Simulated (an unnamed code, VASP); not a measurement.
**One calculation of HfCd2, two programs**

```
Hf Cd
1.0
     4.01878    0.00000    0.00000
     0.00000    4.01878    0.00000
     0.00000    0.00000    8.27725
Hf Cd
2 4
Direct
  0.00000 0.50000 0.60489
  0.50000 0.00000 0.39511
  0.00000 0.00000 0.00000
  0.50000 0.50000 0.00000
  0.00000 0.50000 0.25940
  0.50000 0.00000 0.74060
```

Alike in both runs: functional PBE; k mesh 10 × 10 × 6; occupations gaussian, width 0.1 eV; no spin polarisation.

The unnamed code relaxed the structure, and its values are those at the end. VASP's run is a single point on that final structure, the one shown.

```csv
,VASP,unnamed code
version,VASP 6.6.1,unnamed code
potentials or method,"VASP PAW PBE potentials, release 64 (Hf_pv, Cd)","scalar-relativistic, plane waves, PAW"
plane-wave cutoff (eV),500,420
valence electrons in the cell,68,132
```

The unnamed code gave:

| Quantity | Value |
| --- | --- |
| gap on the k mesh at the Fermi level (eV) | none |
| pressure (GPa) | 0.0 |
| rms of the force components (eV/Å) | 0.000 |

**Question.** Estimate VASP's values.

**Answer.** gap on the k mesh at the Fermi level (eV): none; pressure (GPa): 0.1; rms of the force components (eV/Å): 0.021.

A gap of «none» marks a metal or a gap that the smearing closes. VASP's potentials hold 68 valence electrons a cell and the unnamed code's 132, so a difference there can come from the potentials and not from the codes.

Spin-orbit coupling is off throughout.

How long it took:

|  | unnamed code | VASP |
| --- | --- | --- |
| wall time | 7.6 min | not given |
| run on | 1 thread | 1 core |
| processor | Arm Neoverse V1 | AMD EPYC 9R45 (Zen 5) |
| launch command | `dft run input.yaml --threads 1 --pin off --max-ram 2560MiB --backend cpu --events-out ev --progress --plain --runs-dir out` | `mpirun -np 1 vasp_std > vasp.out` |

Each time is that of a single run on a shared host, so it is rough. The unnamed code's time covers its whole relaxation, of 7 steps. The unnamed code was a development build. These times show the scale of the cost.
